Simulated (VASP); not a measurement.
Wanted: the native input for a VASP 6.6.1 run.

- Task: relaxation of cell and atoms
- Functional: r2SCAN
- Potentials or basis: VASP PAW PBE potentials, release 64 (Si_GW, O_GW)
- Cutoff: 690 eV
- k mesh: 5 × 5 × 5
- Occupations: gaussian, width 0.03 eV
- Spin: no spin polarisation
- Tolerance level: standard
- Purpose: choice of potentials
- Passes: 2
- Further INCAR settings: ALGO = Normal; EDIFF = 1e-07

Crystal: SiO2.

```xyz
9
Lattice="3.9756 2.2953 2.6165 -3.9756 2.2953 2.6165 0.0000 -4.5906 2.6165" Properties=species:S:1:pos:R:3 pbc="T T T"
Si   -0.8574   -1.4851    3.9248
Si   -0.8574    1.4851    3.9248
Si    1.7148    0.0000    3.9248
O    -1.3237    2.2953    2.6165
O     2.6496   -0.0013    2.6165
O    -1.3259   -2.2940    2.6165
O     0.7574    1.3118    3.9248
O     0.7574   -1.3118    3.9248
O    -1.5148    0.0000    3.9248
```

These files were run (other wordings do the same):

POSCAR

```
SiO2
1.0
    3.9755720963      2.2952976200      2.6165425814
   -3.9755720963      2.2952976200      2.6165425814
    0.0000000000     -4.5905952400      2.6165425814
Si O
3 6
Direct
    0.2843290800      0.5000000000      0.7156709200
    0.5000000000      0.7156709200      0.2843290800
    0.7156709200      0.2843290800      0.5000000000
    0.3335183350      0.6664816650      0.0000000000
    0.6664816650      0.0000000000      0.3335183350
    0.0000000000      0.3335183350      0.6664816650
    0.6905117700      0.5000000000      0.3094882300
    0.5000000000      0.3094882300      0.6905117700
    0.3094882300      0.6905117700      0.5000000000
```

INCAR.step1

```
SYSTEM = SiO2
ALGO = Normal
EDIFF = 1E-7
EDIFFG = -0.005
EFERMI = MIDGAP
ENCUT = 690
GGA_COMPAT = .FALSE.
IBRION = 2
ISIF = 3
ISMEAR = 0
KPAR = 8
LASPH = .TRUE.
LCHARG = .FALSE.
LMIXTAU = .TRUE.
LREAL = .FALSE.
LWAVE = .FALSE.
METAGGA = R2SCAN
NELM = 120
NELMIN = 4
NSW = 60
PREC = Accurate
SIGMA = 0.03
```

INCAR.step3

```
SYSTEM = SiO2
ALGO = Normal
EDIFF = 1E-7
EFERMI = MIDGAP
ENCUT = 690
GGA_COMPAT = .FALSE.
ISIF = 2
ISMEAR = 0
KPAR = 8
LASPH = .TRUE.
LCHARG = .FALSE.
LMIXTAU = .TRUE.
LREAL = .FALSE.
LWAVE = .FALSE.
METAGGA = R2SCAN
NELM = 120
PREC = Accurate
SIGMA = 0.03
```

KPOINTS

```
k-points
0
Gamma
  5 5 5
```

Potentials or basis: VASP PAW PBE potentials, release 64 (Si_GW, O_GW).

Launch:

```console
$ cat potpaw_PBE.64/Si_GW/POTCAR potpaw_PBE.64/O_GW/POTCAR > POTCAR
$ cp INCAR.step1 INCAR
$ cp POSCAR.step1 POSCAR
$ mpirun -np 8 vasp_std > vasp.out
$ cp CONTCAR POSCAR
$ mpirun -np 8 vasp_std > vasp.out
$ cp CONTCAR POSCAR
$ cp INCAR.step3 INCAR
$ mpirun -np 8 vasp_std > vasp.out
```

Results of the run:

The relaxed volume is 15.94 Å³/atom, the relaxed cell is a = 5.286 Å, b = 5.286 Å, c = 5.286 Å, α = 97.57°, β = 97.57°, γ = 97.57° and the space group after relaxing (to 0.1 Å) is R32 (No. 155). The energy gained by relaxing is 0.0 meV/atom. The ionic steps are 12 and the pressure after relaxing is 0.0 GPa. The band gap on the k mesh is 6.35 eV (least direct gap 6.38 eV).

Caveat: the PAW data sets were made with another functional, which shifts forces and pressure a little; an odd mesh through Γ misses points on the zone boundary, where band edges can lie.

Wall time 35 min on 8 MPI ranks on Intel(R) Xeon(R) Platinum 8375C CPU @ 2.90GHz (Ice Lake) (shared host), peak memory 0.47 GiB a rank.
